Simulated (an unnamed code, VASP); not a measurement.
## Two plane-wave programs on Tl2H

```
Tl H
1.0
     1.78923    1.03301    6.51911
    -1.78923    1.03301    6.51911
     0.00000   -2.06603    6.51911
Tl H
2 1
Direct
  0.74513 0.74513 0.74513
  0.56247 0.56247 0.56247
  0.02570 0.02570 0.02570
```

Alike in both runs: functional PBE; k mesh 6 × 6 × 6; occupations gaussian, width 0.1 eV; no spin polarisation.

The unnamed code relaxed the structure, and its values are those at the end. VASP's run is a single point on that final structure, the one shown.

|  | VASP | unnamed code |
| --- | --- | --- |
| version | VASP 6.6.1 | unnamed code |
| potentials or method | VASP PAW PBE potentials, release 64 (Tl_d, H) | scalar-relativistic, plane waves, PAW |
| plane-wave cutoff (eV) | 520 | 420 |
| valence electrons in the cell | 27 | 27 |

```tsv
	VASP	unnamed code	unnamed code less VASP
gap on the k mesh at the Fermi level (eV)	none	none	-
pressure (GPa)	-0.1	0.0	+0.07
rms of the force components (eV/Å)	0.004	0.003	-0.0009
```

A gap of «none» marks a metal or a gap that the smearing closes.

Neither program's run includes spin-orbit coupling.

How long it took:

|  | unnamed code | VASP |
| --- | --- | --- |
| wall time | 44 s | not given |
| run on | 1 thread | 1 core |
| processor | Arm Neoverse V1 | Intel Xeon 6975P-C (Granite Rapids) |
| launch command | `dft run input.yaml --threads 1 --pin off --max-ram 2560MiB --backend cpu --events-out ev --progress --plain --runs-dir out` | `mpirun -np 1 vasp_std > vasp.out` |

Each time is that of a single run on a shared host, so it is rough. The unnamed code's time covers its whole relaxation, of 12 steps. The unnamed code was a development build.
